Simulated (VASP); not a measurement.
Runs of VASP 6.6.1 on Fe. The structure is that of space group Fm-3m (No. 225), or close to it. The cells are those of the table. 

```csv
task,cell,k mesh,cutoff (eV),gap on the mesh (eV),pressure (GPa)
single point,"a = 2.458 Å, angles 60.0°, 1 atom",17 × 17 × 17,520,none,-0.4
single point,"a = 2.458 Å, angles 60.0°, 1 atom",25 × 25 × 25,520,none,-0.5
relaxation of cell and atoms,"relaxed from a = 2.554 Å, angles 60.0°, 1 atom",15 × 15 × 15,600,none,0.0
single point,"a = 2.552 Å, angles 60.0°, 1 atom",17 × 17 × 17,520,none,-22.9
single point,"a = 2.522 Å, angles 60.0°, 1 atom",17 × 17 × 17,520,none,(a)
```

Alike in all rows: level RPBE; potentials or basis VASP PAW PBE potentials, release 64 (Fe); no spin polarisation; smearing fermi-dirac 0.1 eV.

Task: Fill in the values left out.

Result: (a) -17.0.

Caveats: the PAW data sets were made with another functional, which shifts forces and pressure a little; the run has no spin polarisation.

A gap of «none» marks levels without a gap at the run's occupations.

Wall time of the runs: RPBE single point (4 runs), 33 to 89 s each; RPBE cell relaxation, 2 min. They ran on one MPI rank of AMD EPYC 7R13. Launch command: `mpirun -np 1 vasp_std > vasp.out`. The times give a sense of scale, and aren't a controlled comparison. The hosts were shared, so the times are rough.
